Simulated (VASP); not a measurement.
# TiSi18N24 (a cell with a defect) in VASP: further runs, part 2 of 2

VASP 6.6.1. Earlier steps stand in the parts before.

## 4. Single point, PBE

INCAR

```
SYSTEM = TiSi18N24
PREC     = Accurate       ! precision mode
ENCUT    = 520            ! plane-wave cutoff, eV
EDIFF    = 1E-7           ! SCF threshold, eV
ISMEAR   = -1             ! smearing method
SIGMA    = 0.01           ! smearing width, eV
LREAL    = Auto         
LASPH    = .True.         ! aspherical terms in the spheres
NELM     = 60             ! most SCF steps
ALGO     = Normal         ! electronic algorithm
ISIF     = 2              ! what is computed and relaxed
LWAVE    = .False.        ! write WAVECAR
LCHARG   = .False.        ! write CHGCAR
GGA      = PE             ! functional
NBANDS   = 129            ! bands
NELECT   = 202.0        
LUSENCCL = .False.
```

KPOINTS

```
Automatic mesh
0
Gamma
  2 2 2
  0.5 0.5 0.5
```

POSCAR

```
TiSi18N24
1.0
    7.6633883300      0.0000000000      0.0000000000
   -3.8316941700      6.6366889800      0.0000000000
    0.0000000000      0.0000000000      8.7784169900
Si N Ti
18 24 1
Direct
    0.2295589500      0.8233922700      0.2484708400
    0.4055998500      0.2306475900      0.0822606600
    0.8231103500      0.5918203300      0.0826326600
    0.1755511800      0.4067122000      0.2483529400
    0.5922551300      0.7690774100      0.2487118600
    0.7672252000      0.1747032800      0.0825325800
    0.2348992800      0.8259962200      0.5872666000
    0.4086806200      0.2353650200      0.4140309200
    0.8253262600      0.5898259800      0.4145740000
    0.1726796200      0.4091433300      0.5871129400
    0.5893195600      0.7635887800      0.5876690700
    0.7631029600      0.1729424000      0.4144006100
    0.2307722900      0.8242284200      0.9191628400
    0.4057483000      0.2298565700      0.7529771900
    0.8224694600      0.5922401900      0.7533364900
    0.1748718300      0.4070951000      0.9190696300
    0.5924022200      0.7682749300      0.9194357800
    0.7684362100      0.1755464400      0.7532162000
    0.3327659500      0.6666810200      0.2556688900
    0.6650108400      0.3321363000      0.0832817900
    0.9680375400      0.6647922200      0.2500215200
    0.2975583100      0.9693633900      0.0848785100
    0.6695441500      0.7000644200      0.0852788500
    0.3321446600      0.3024354100      0.2496919600
    0.0298174000      0.3299530300      0.0847877100
    0.6964056000      0.0295333600      0.2500972600
    0.3325323800      0.6666126000      0.5818810700
    0.6654625200      0.3323250800      0.4197083700
    0.9685618100      0.6848357400      0.5831498600
    0.2814714400      0.9697225300      0.4187221800
    0.6850293100      0.7153023800      0.4193352600
    0.3130088800      0.2836748100      0.5823656600
    0.0294350800      0.3140677100      0.4185623300
    0.7164449700      0.0292313900      0.5829920100
    0.3329904000      0.6667928800      0.9184077500
    0.6652545800      0.3322702900      0.7459920800
    0.9681755800      0.6690145400      0.9169192800
    0.3016162100      0.9693933500      0.7515821400
    0.6658452500      0.6964843600      0.7519933300
    0.3284203700      0.2988256700      0.9164030200
    0.0299736100      0.3341485900      0.7516703400
    0.7005220200      0.0295855400      0.9168006600
   -0.0010132300     -0.0005227200      0.5009028200
```

Potentials or basis: VASP PAW PBE potentials, release 64 (Si, N, Ti_sv).

Launch:

```bash
cat potpaw_PBE.64/Si/POTCAR potpaw_PBE.64/N/POTCAR potpaw_PBE.64/Ti_sv/POTCAR > POTCAR
mpirun -np 1 vasp_std > vasp.out
```

OUTCAR:

```text
SYSTEM = TiSi18N24
   PREC = Accurate
   ENCUT = 520
   EDIFF = 1E-7
   ISMEAR = -1
   LREAL = Auto
   LASPH = .True.
   NELM = 60
   ISIF = 2
   GGA = PE
   NELECT = 202.0

 ion  position               nearest neighbor table
   1  0.230  0.823  0.248-  22 1.73  19 1.74  21 1.75  30 1.79  13 2.89   7 2.97   4 3.01   5 3.01
                             9 3.06   3 3.07   2 3.08   8 3.10
   2  0.406  0.231  0.082-  20 1.74  22 1.74  40 1.75  24 1.76  14 2.89   8 2.91   3 3.01   6 3.01
                            13 3.06  16 3.07   4 3.07   1 3.08
   3  0.823  0.592  0.083-  20 1.74  37 1.74  23 1.75  21 1.76  15 2.89   9 2.91   6 3.01   2 3.01
                            17 3.07  13 3.07   1 3.07   5 3.08
   4  0.176  0.407  0.248-  25 1.73  19 1.74  24 1.74  33 1.79  16 2.89  10 2.97   5 3.01   1 3.01
                             8 3.06   2 3.07   6 3.08  12 3.11
   5  0.592  0.769  0.249-  23 1.73  19 1.74  26 1.74  31 1.79  17 2.89  11 2.98   4 3.01   1 3.01
                            12 3.06   6 3.07   3 3.08   9 3.11
   6  0.767  0.175  0.083-  20 1.74  42 1.75  25 1.75  26 1.76  18 2.89  12 2.91   3 3.01   2 3.01
                            17 3.06   5 3.07  16 3.07   4 3.08
   7  0.235  0.826  0.587-  27 1.72  38 1.73  29 1.77  30 1.77  43 2.83  13 2.91   1 2.97  11 2.98
                            10 2.98  14 3.06  15 3.11   9 3.12   8 3.12
   8  0.409  0.235  0.414-  28 1.72  24 1.73  30 1.76  32 1.77  43 2.83   2 2.91  14 2.98   9 2.98
                            12 2.98   4 3.06   1 3.10   7 3.12  10 3.12
   9  0.825  0.590  0.415-  28 1.73  21 1.73  31 1.77  29 1.77  43 2.83   3 2.91  15 2.97   8 2.98
[... 41 lines left out ...]
  41  0.030  0.334  0.752-  10 1.73  18 1.75  16 1.76
  42  0.701  0.030  0.917-  18 1.73  17 1.74   6 1.75
  43  0.999  0.999  0.501-   7 2.83  12 2.83  10 2.83   9 2.83  11 2.83   8 2.83

  LATTYP: Found a hexagonal cell.
 ALAT       =     7.6633883300
 C/A-ratio  =     1.1455007383

  Lattice vectors:

 A1 = (   7.6633883300,   0.0000000000,   0.0000000000)
 A2 = (  -3.8316941700,   6.6366889800,   0.0000000000)
 A3 = (   0.0000000000,   0.0000000000,   8.7784169900)

Analysis of symmetry for initial positions (statically):
=====================================================================
 Subroutine PRICEL returns:
 Original cell was already a primitive cell.

 Routine SETGRP: Setting up the symmetry group for a
 hexagonal supercell.

[... 218 lines left out ...]
 non-spin polarized calculation
  energy-cutoff  :      520.00
  volume of cell :      446.47
 maximum number of plane-waves:     12026
 NGX is ok and might be reduce to    60
   NGX = 29   NGY = 29   NGZ = 33

 number of electron     201.9999989 magnetization

 Free energy of the ion-electron system (eV)
  ---------------------------------------------------
  ext. energy  EPLUGINS =         0.00000000
  ---------------------------------------------------
  free energy    TOTEN  =      -366.16486260 eV

  energy without entropy =     -366.14963485  energy(sigma->0) =     -366.15724873

 E-fermi :   8.8877     XC(G=0): -10.9110

 val. band max:        8.8842166269   @ k =   0.5000  -0.2500   0.2500
 cond. band min:       8.8931110302   @ k =   0.2500   0.0000   0.2500
 fundamental gap:      0.0088944033
 Fermi energy:         8.8876920539

 k-point     1 :       0.2500    0.2500    0.2500
  band No.  band energies     occupation
      1     -48.8272      2.00000
      2     -25.2484      2.00000
      3     -25.1050      2.00000
      4     -25.0985      2.00000
      5     -10.6625      2.00000
      6     -10.1949      2.00000
[... 1381 lines left out ...]
    112      12.3601      0.00000
    113      12.4530      0.00000
 [bands above 113 left out]

------------------------ aborting loop because EDIFF is reached ----------------------------------------

  FORCE on cell =-STRESS in cart. coord.  units (eV):
  Direction    XX          YY          ZZ          XY          YZ          ZX
  --------------------------------------------------------------------------------------
  -------------------------------------------------------------------------------------
  Total      -19.8554868    -19.1044133    -17.2254296     -0.2286931      0.2658591     -0.0942486
  in kB      -71.2529117    -68.5576277    -61.8147530     -0.8206825      0.9540556     -0.3382181
  external PRESSURE =     -67.2084308 kB  Pullay stress =       0.0000000 kB

 VOLUME and BASIS-vectors are now :
 -----------------------------------------------------------------------------
  energy-cutoff  :      520.00
  volume of cell :      446.47
      direct lattice vectors                 reciprocal lattice vectors
     7.663388330  0.000000000  0.000000000     0.130490582  0.075338772 -0.000000000
    -3.831694170  6.636688980  0.000000000     0.000000000  0.150677545  0.000000000
     0.000000000  0.000000000  8.778416990     0.000000000 -0.000000000  0.113915755

 POSITION                                       TOTAL-FORCE (eV/Angst)
 -----------------------------------------------------------------------------------
     -1.39579      5.46460      2.18118        -0.096613     -0.084030     -0.008018
      2.22450      1.53074      0.72212        -0.051380      0.062587     -0.017878
      4.04014      3.92773      0.72538        -0.024401      0.008687     -0.011816
     -0.21308      2.69922      2.18015        -0.009832      0.002924     -0.015861
      1.59181      5.10413      2.18330         0.085888     -0.076902      0.012580
      5.21014      1.15945      0.72451         0.126340      0.110430      0.000678
[... 35 lines left out ...]
      5.25501      0.19635      8.04806        -0.018989      0.089965     -0.001122
      3.82593      6.63322      4.39713         0.000801     -0.002199      0.016478
 -----------------------------------------------------------------------------------
    total drift:                               -0.001957     -0.006134      0.019977

  FREE ENERGIE OF THE ION-ELECTRON SYSTEM (eV)
  ---------------------------------------------------
  free  energy   TOTEN  =      -366.1648626043 eV

  energy  without entropy=     -366.1496348538  energy(sigma->0) =     -366.15724873
```

Run time: 2.3 min. Hardware: 1 × NVIDIA H100 80GB with 1 thread of AMD EPYC 7R13 (Zen 3), shared host; peak memory 1.7 GiB.

What came out:

- Free energy: -366.1649 eV
- Largest force: 0.168 eV/Å

Forces in eV/Å, atoms in the order of the input:
```
Si  -0.097 -0.084 -0.008
Si  -0.051  0.063 -0.018
Si  -0.024  0.009 -0.012
Si  -0.010  0.003 -0.016
Si   0.086 -0.077  0.013
Si   0.126  0.110  0.001
Si  -0.128 -0.072  0.019
Si  -0.075 -0.001 -0.025
Si  -0.056 -0.023 -0.023
Si   0.056  0.020  0.027
Si   0.075 -0.001  0.020
Si   0.125  0.072 -0.015
Si  -0.124 -0.111 -0.003
Si  -0.084  0.078 -0.013
Si   0.009 -0.008  0.017
Si   0.027 -0.008  0.008
Si   0.049 -0.059  0.013
Si   0.098  0.088  0.010
N   -0.047 -0.010  0.014
N    0.035  0.003 -0.002
N    0.092  0.088  0.035
N    0.016 -0.093  0.004
N   -0.026  0.031 -0.021
N    0.047  0.007  0.039
N   -0.086 -0.099  0.006
N   -0.040  0.093  0.010
N   -0.013 -0.016 -0.005
N    0.015  0.020  0.010
N    0.052  0.105 -0.018
N    0.040 -0.077 -0.010
N   -0.004  0.051 -0.074
N    0.002 -0.051  0.073
N   -0.052 -0.103  0.013
N   -0.036  0.075  0.002
N   -0.035 -0.004  0.000
N    0.044  0.010 -0.013
N    0.087  0.099 -0.008
N    0.039 -0.094 -0.010
N   -0.049 -0.005 -0.040
N    0.027 -0.030  0.024
N   -0.094 -0.088 -0.037
N   -0.019  0.090 -0.001
Ti   0.001 -0.002  0.016
```

Levels at points of the mesh, in eV from the Fermi level:
| k point | band 98 | band 99 | band 100 | band 101 | band 102 | band 103 | band 104 | band 105 |
| --- | --- | --- | --- | --- | --- | --- | --- | --- |
| (0.25, 0.25, 0.25) | -2.42 | -2.34 | -2.23 | -0.01 | 0.04 | 0.37 | 1.72 | 1.82 |

Caveat: the cell carries a net charge on a neutralising background, which shifts energy and pressure; the cell is charged against a uniform background, so pressure and absolute levels hang on convention.
